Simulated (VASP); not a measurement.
# Tm3F (Amm2) in VASP: single point with PBE

Aim: the single point of Tm3F with PBE.

Everything below comes from runs of VASP 6.6.1. Logs are shortened: lines on timing, memory, paths and dates and some standing lists are left out, and cuts for length are marked.

## (1) The cell of the first run

Symmetry: Amm2, No. 38, orthorhombic system. The conventional cell has a = 3.413 Å, b = 10.159 Å, c = 5.741 Å, α = 90.00°, β = 90.00°, γ = 90.00°. Within 3.2 Å of Tm (site symmetry mm2) lie 2 F at 2.42 Å. Tm (site symmetry m) has 1 F at 2.22 Å within 2.9 Å. Within 2.9 Å of F (site symmetry mm2) lie 4 Tm at 2.22 to 2.42 Å.

## (2) Single point, PBE

Input file INCAR:

```
ALGO = Normal ; EDIFF = 1E-6
ENCUT = 600 ; GGA = PE
GGA_COMPAT = False ; ISIF = 2
ISMEAR = 0 ; LASPH = True
LCHARG = True ; LELF = True
LMAXMIX = 6 ; LREAL = False
LVHAR = True ; LWAVE = False
NBANDS = 25 ; NELM = 200
PREC = Accurate ; SIGMA = 0.1
```

Input file KPOINTS:

```
k-points
0
Gamma
  14 10 10
```

Input file POSCAR:

```
Tm3F
1.0
    3.4126665164      0.0000000000      0.0000000000
    0.0000000000      5.0794366659      2.8703428302
    0.0000000000     -5.0794366659      2.8703428302
Tm F
3 1
Direct
    0.5000000000      0.3484287257      0.3484287257
    0.0000000000      0.9677482469      0.6327539306
    0.0000000000      0.6327539306      0.9677482469
    0.0000000000      0.0495631061      0.0495631061
```

Potentials or basis: VASP PAW PBE potentials, release 64 (Tm_3, F), 4f in core.

Command:

```
> cat potpaw_PBE.64/Tm_3/POTCAR potpaw_PBE.64/F/POTCAR > POTCAR
> mpirun -np 1 vasp_std > vasp.out
```

OUTCAR:

```text
EDIFF = 1E-6
   ENCUT = 600
   GGA = PE
   ISIF = 2
   ISMEAR = 0
   LASPH = True
   LREAL = False
   NELM = 200
   PREC = Accurate

 ion  position               nearest neighbor table
   1  0.500  0.348  0.348-   4 2.42   4 2.42   2 3.54   2 3.54   3 3.54   3 3.54   2 3.79   2 3.79
                             3 3.79   3 3.79
   2  0.000  0.968  0.633-   4 2.22   3 3.32   3 3.32   3 3.40   1 3.54   1 3.54   1 3.79   1 3.79

   3  0.000  0.633  0.968-   4 2.22   2 3.32   2 3.32   2 3.40   1 3.54   1 3.54   1 3.79   1 3.79

   4  0.000  0.050  0.050-   2 2.22   3 2.22   1 2.42   1 2.42

  LATTYP: Found a base centered orthorhombic cell.
 ALAT       =     5.7406856604
 B/A-ratio  =     1.7696271722
 C/A-ratio  =     0.5944701937

  Lattice vectors:

 A1 = (   0.0000000000,   5.0794366659,   2.8703428302)
 A2 = (   0.0000000000,  -5.0794366659,   2.8703428302)
 A3 = (   3.4126665164,   0.0000000000,   0.0000000000)

Analysis of symmetry for initial positions (statically):
=====================================================================
 Subroutine PRICEL returns:
 Original cell was already a primitive cell.

 Routine SETGRP: Setting up the symmetry group for a
 base centered orthorhombic supercell.

 Subroutine GETGRP returns: Found  4 space group operations
 (whereof  4 operations were pure point group operations)
 out of a pool of  8 trial point group operations.

The static configuration has the point symmetry C_2v.

Analysis of symmetry for dynamics (positions and initial velocities):
=====================================================================
 Subroutine PRICEL returns:
 Original cell was already a primitive cell.

 Routine SETGRP: Setting up the symmetry group for a
 base centered orthorhombic supercell.

 Subroutine GETGRP returns: Found  4 space group operations
 (whereof  4 operations were pure point group operations)
 out of a pool of  8 trial point group operations.

The dynamic configuration has the point symmetry C_2v.

 Subroutine INISYM returns: Found  4 space group operations
 (whereof  4 operations are pure point group operations),
 and found     1 'primitive' translations

----------------------------------------------------------------------------------------

                                     Primitive cell

  volume of cell :      99.5115

  direct lattice vectors                    reciprocal lattice vectors
     3.412666516  0.000000000  0.000000000     0.293025995  0.000000000  0.000000000
     0.000000000  5.079436666  2.870342830     0.000000000  0.098436113  0.174195220
     0.000000000 -5.079436666  2.870342830     0.000000000 -0.098436113  0.174195220

  length of vectors
     3.412666516  5.834341849  5.834341849     0.293025995  0.200084089  0.200084089

  position of ions in fractional coordinates (direct lattice)
     0.500000000  0.348428726  0.348428726
     0.000000000  0.967748247  0.632753931
     0.000000000  0.632753931  0.967748247
     0.000000000  0.049563106  0.049563106

  ion indices of the primitive-cell ions
   primitive index   ion index
                 1           1
                 2           2
                 3           3
                 4           4

----------------------------------------------------------------------------------------

 KPOINTS: k-points

Automatic generation of k-mesh.
 Grid dimensions read from file:
 generate k-points for:   14   10   10

 Generating k-lattice:

  Cartesian coordinates                     Fractional coordinates (reciprocal lattice)
     0.020930428  0.000000000  0.000000000     0.071428571  0.000000000  0.000000000
     0.000000000  0.009843611  0.017419522     0.000000000  0.100000000 -0.000000000
     0.000000000 -0.009843611  0.017419522     0.000000000 -0.000000000  0.100000000

  Length of vectors
     0.020930428  0.020008409  0.020008409

  Shift w.r.t. Gamma in fractional coordinates (k-lattice)
     0.000000000  0.000000000  0.000000000

 Subroutine IBZKPT returns following result:
 ===========================================

 Found    248 irreducible k-points:

 Following reciprocal coordinates:
            Coordinates               Weight
  0.000000  0.000000  0.000000      1.000000
  0.071429  0.000000  0.000000      2.000000
  0.142857  0.000000  0.000000      2.000000
  0.214286  0.000000  0.000000      2.000000
  0.285714  0.000000  0.000000      2.000000
  0.357143  0.000000  0.000000      2.000000
[... 16 lines left out ...]
  0.428571  0.200000  0.000000      8.000000
  0.500000  0.200000  0.000000      4.000000
 [... further k-points ...]
   k-points           NKPTS =    248   k-points in BZ     NKDIM =    248   number of bands    NBANDS=     25
   number of dos      NEDOS =    301   number of ions     NIONS =      4
   total plane-waves  NPLWV =  64512
   dimension x,y,z NGX =    28 NGY =   48 NGZ =   48
   dimension x,y,z NGXF=    56 NGYF=   96 NGZF=   96
   ions per type =               3   1
   NGX,Y,Z   is equivalent  to a cutoff of  13.64, 13.68, 13.68 a.u.
   NGXF,Y,Z  is equivalent  to a cutoff of  27.28, 27.35, 27.35 a.u.
 SYSTEM =  unknown system
   PREC   = accura    normal or accurate (medium, high low for compatibility)
   ISTART =      0    job   : 0-new  1-cont  2-samecut
   ICHARG =      2    charge: 1-file 2-atom 10-const
   ISPIN  =      1    spin polarized calculation?
   LNONCOLLINEAR =      F non collinear calculations
   LSORBIT =      F    spin-orbit coupling
   LASPH  =      T    aspherical Exc in radial PAW
   ENCUT  =  600.0 eV  44.10 Ry    6.64 a.u.   6.82 11.65 11.65*2*pi/ulx,y,z
   NELM   =    200;   NELMIN=  2; NELMDL= -5     # of ELM steps
   EDIFF  = 0.1E-05   stopping-criterion for ELM
   LREAL  =      F    real-space projection
   EDIFFG = 0.1E-04   stopping-criterion for IOM
   NSW    =      0    number of steps for IOM
   IBRION =     -1    ionic relax: 0-MD 1-quasi-New 2-CG
   NFREE  =      0    steps in history (QN), initial steepest desc. (CG)
   ISIF   =      2    stress and relaxation
   ISYM   =      2    0-nonsym 1-usesym 2-fastsym
   POTIM  = 0.5000    time-step for ionic-motion
   TEBEG  =    0.0;   TEEND  =   0.0 temperature during run
   PSTRESS=    0.0 pullay stress
   NELECT =      34.0000    total number of electrons
   NUPDOWN=      -1.0000    fix difference up-down
   EMIN   =  10.00;   EMAX   =-10.00  energy-range for DOS
   EFERMI =   0.00;   METHOD = LEGACY
   ISMEAR =     0;   SIGMA  =   0.10  broadening in eV -4-tet -1-fermi 0-gaus
   EFERMI_NEDOS =   21; number of points for ismear=-14 and -15
   IALGO  =     38    algorithm
   IMIX   =      4    mixing-type and parameters
     AMIX     =   0.40;   BMIX     =  1.00
     AMIX_MAG =   1.60;   BMIX_MAG =  1.00
  volume/ion in A,a.u.               =      24.88       167.88
  Fermi-wavevector in a.u.,A,eV,Ry     =   1.144485  2.162763 17.821534  1.309846
  Thomas-Fermi vector in A             =   2.281177
   LORBIT       =      0    0 simple, 1 ext, 2 COOP (PROOUT), +10 PAW based schemes
   GGA     = PE    functional components
   LHFCALC =     F    Hartree Fock is set to
   AEXX    =    0.0000 exact exchange contribution
   IVDW    =     0    specifies the selected vdW correction
   LEPSILON=     F    determine dielectric tensor
   LRPA    =     F    only Hartree local field effects (RPA)
 non-spin polarized calculation
 Gauss-broadening in eV      SIGMA  =   0.10
  energy-cutoff  :      600.00
  volume of cell :       99.51
 maximum number of plane-waves:      3344
 NGX is ok and might be reduce to    28
   NGX = 13   NGY = 23   NGZ = 23

 number of electron      33.9999995 magnetization

 Free energy of the ion-electron system (eV)
  ---------------------------------------------------
  ext. energy  EPLUGINS =         0.00000000
  ---------------------------------------------------
  free energy    TOTEN  =       -19.71920877 eV

  energy without entropy =      -19.68437321  energy(sigma->0) =      -19.70179099

 E-fermi :   3.1946     XC(G=0):  -9.8680

 val. band max:        3.1913602775   @ k =   0.2857   0.5000   0.5000
 cond. band min:       3.1945941221   @ k =   0.3571   0.5000   0.1000
 fundamental gap:      0.0032338446
 Fermi energy:         3.1945837189

 k-point     1 :       0.0000    0.0000    0.0000
  band No.  band energies     occupation
      1     -24.4233      2.00000
      2     -22.7481      2.00000
      3     -22.7193      2.00000
      4     -22.5532      2.00000
      5     -22.4323      2.00000
      6     -22.3119      2.00000
[... 17 lines left out ...]
     24       6.2111      0.00000
     25       6.2911      0.00000

 k-point     2 :       0.0714    0.0000    0.0000
  band No.  band energies     occupation
      1     -24.4205      2.00000
      2     -22.7459      2.00000
      3     -22.7152      2.00000
      4     -22.5489      2.00000
      5     -22.4544      2.00000
      6     -22.3166      2.00000
[... 17 lines left out ...]
     24       6.2594      0.00000
     25       6.3769      0.00000

 k-point     3 :       0.1429    0.0000    0.0000
  band No.  band energies     occupation
      1     -24.4132      2.00000
      2     -22.7400      2.00000
      3     -22.7037      2.00000
      4     -22.5364      2.00000
      5     -22.5126      2.00000
      6     -22.3729      2.00000
[... 17 lines left out ...]
     24       6.1704      0.00000
     25       6.4884      0.00000

 k-point     4 :       0.2143    0.0000    0.0000
  band No.  band energies     occupation
      1     -24.4041      2.00000
      2     -22.7314      2.00000
      3     -22.6868      2.00000
      4     -22.5879      2.00000
      5     -22.5177      2.00000
      6     -22.4514      2.00000
[... 17 lines left out ...]
     24       6.2337      0.00000
     25       6.4591      0.00000
[... 477 lines left out ...]
 k-point    22 :       0.3571    0.2000    0.0000
  band No.  band energies     occupation
      1     -24.4019      2.00000
      2     -22.7430      2.00000
      3     -22.6978      2.00000
      4     -22.6598      2.00000
      5     -22.5657      2.00000
      6     -22.5376      2.00000
[... 17 lines left out ...]
     24       6.3950      0.00000
     25       7.5087      0.00000

 k-point    23 :       0.4286    0.2000    0.0000
  band No.  band energies     occupation
      1     -24.4000      2.00000
      2     -22.7767      2.00000
      3     -22.6964      2.00000
      4     -22.6849      2.00000
      5     -22.5928      2.00000
      6     -22.5628      2.00000
[... 17 lines left out ...]
     24       7.0404      0.00000
     25       7.7068      0.00000

 k-point    24 :       0.5000    0.2000    0.0000
  band No.  band energies     occupation
      1     -24.3997      2.00000
      2     -22.7880      2.00000
      3     -22.7087      2.00000
      4     -22.6832      2.00000
      5     -22.6074      2.00000
      6     -22.5642      2.00000
[... 17 lines left out ...]
     24       7.2370      0.00000
     25       7.7621      0.00000

 [... further k-points ...]

------------------------ aborting loop because EDIFF is reached ----------------------------------------

  FORCE on cell =-STRESS in cart. coord.  units (eV):
  Direction    XX          YY          ZZ          XY          YZ          ZX
  --------------------------------------------------------------------------------------
  -------------------------------------------------------------------------------------
  Total        0.1716993      0.4515698      0.3439072      0.0000000      0.0000000      0.0000000
  in kB        2.7644323      7.2704671      5.5370531      0.0000000      0.0000000      0.0000000
  external PRESSURE =       5.1906509 kB  Pullay stress =       0.0000000 kB

 VOLUME and BASIS-vectors are now :
 -----------------------------------------------------------------------------
  energy-cutoff  :      600.00
  volume of cell :       99.51
      direct lattice vectors                 reciprocal lattice vectors
     3.412666516  0.000000000  0.000000000     0.293025995  0.000000000  0.000000000
     0.000000000  5.079436666  2.870342830     0.000000000  0.098436113  0.174195220
     0.000000000 -5.079436666  2.870342830     0.000000000 -0.098436113  0.174195220

 POSITION                                       TOTAL-FORCE (eV/Angst)
 -----------------------------------------------------------------------------------
      1.70633      0.00000      2.00022         0.000000      0.000000     -0.048072
      0.00000      1.70158      4.59399         0.000000      0.075561     -0.037184
      0.00000     -1.70158      4.59399         0.000000     -0.075561     -0.037184
      0.00000      0.00000      0.28453         0.000000      0.000000      0.122439
 -----------------------------------------------------------------------------------
    total drift:                               -0.000000     -0.000000     -0.000289

  FREE ENERGIE OF THE ION-ELECTRON SYSTEM (eV)
  ---------------------------------------------------
  free  energy   TOTEN  =       -19.7192087725 eV

  energy  without entropy=      -19.6843732057  energy(sigma->0) =      -19.70179099
```

Wall time 5.2 min (1 thread of Intel Xeon 6975P-C (Granite Rapids), shared host); peak memory 0.72 GiB.

What came out:

* Free energy: -19.7192 eV
* Pressure: 0.5 GPa
* Largest force: 0.122 eV/Å
* Band gap on the k mesh: zero (bands 17 and 18 overlap by 0.66 eV)

Forces on the atoms (eV/Å):
```
Tm   0.000  0.000 -0.048
Tm   0.000  0.076 -0.037
Tm   0.000 -0.076 -0.037
F    0.000  0.000  0.122
```

Levels at points of the mesh, in eV from the Fermi level:
```csv
k point,band 13,band 14,band 15,band 16,band 17,band 18,band 19,band 20,band 21,band 22
"(0.00, 0.00, 0.00)",-7.99,-4.95,-1.02,-0.46,-0.25,-0.06,0.09,1.81,2.68,2.73
"(0.50, 0.00, 0.00)",-8.28,-1.80,-1.20,-1.13,-0.48,-0.38,1.19,1.39,2.12,2.31
"(0.00, 0.50, 0.00)",-8.00,-3.29,-2.84,-1.41,0.09,0.45,0.70,1.09,1.54,2.58
"(0.50, 0.50, 0.00)",-8.33,-1.57,-1.29,-0.81,-0.13,0.10,1.12,1.21,1.61,2.27
"(0.00, 0.50, 0.50)",-8.00,-3.22,-2.81,-1.69,0.06,0.54,0.57,1.62,1.78,2.74
"(0.50, 0.50, 0.50)",-8.46,-1.31,-1.24,-0.23,-0.12,-0.10,0.74,1.10,1.88,2.44
```

Caveat: spin-orbit coupling is left out, which moves the levels of the heavy elements; the 4f electrons are frozen in the core, so they carry no moment and show no levels; the run has no spin polarisation. With open d or f shells a metallic result of PBE can be an artefact of self-interaction; +U or a hybrid may open a gap.
